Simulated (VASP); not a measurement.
A run of VASP 6.6.1 is set up as follows.

INCAR

```
SYSTEM = VN2
PREC = Accurate ; ENCUT = 520
EDIFF = 1E-7 ; ISMEAR = 0
SIGMA = 0.15 ; LREAL = .FALSE.
LASPH = .TRUE. ; NELM = 100
ALGO = Normal ; ISIF = 2
LWAVE = .FALSE. ; LCHARG = .TRUE.
GGA = PE ; LELF = .TRUE.
LVHAR = .TRUE. ; NBANDS = 32
```

KPOINTS

```
Automatic mesh
0
G
  18 18 18
  0 0 0
```

Contents of POSCAR:

```
VN2
1.0
   -2.0263789820      2.0263789820      2.8053124269
    2.0263789820     -2.0263789820      2.8053124269
    2.0263789820      2.0263789820     -2.8053124269
V N
2 4
Direct
    0.2500000000      0.2500000000      0.0000000000
    0.7500000000      0.7500000000      0.0000000000
    0.1135731475      0.6135731475      0.7271462950
    0.6135731475      0.8864268525      0.5000000000
    0.8864268525      0.3864268525      0.2728537050
    0.3864268525      0.1135731475      0.5000000000
```

Potentials or basis: VASP PAW PBE potentials, release 64 (V_sv, N).

The run is started by

```bash
$ cat potpaw_PBE.64/V_sv/POTCAR potpaw_PBE.64/N/POTCAR > POTCAR
$ mpirun -np 1 vasp_std > vasp.out
```

(1) What does it give for the largest force?

(2) What does it give for the pressure?

(3) Predict the band gap on the k mesh.

## Answers

(1) 1.247 eV/Å.

(2) 13.0 GPa.

(3) zero (band 23 reaches 11.98 eV, above the bottom of band 24 at 11.07 eV).

Caveat: the run has no spin polarisation; forces of over 1 eV/Å act on the atoms, so gaps and moduli don't describe the material at rest.

Timing: the PBE single point behind this (6 atoms in its input) took 8.7 min (wall time) on one MPI rank of Intel Xeon Platinum 8488C (Sapphire Rapids). The host was shared with other jobs.
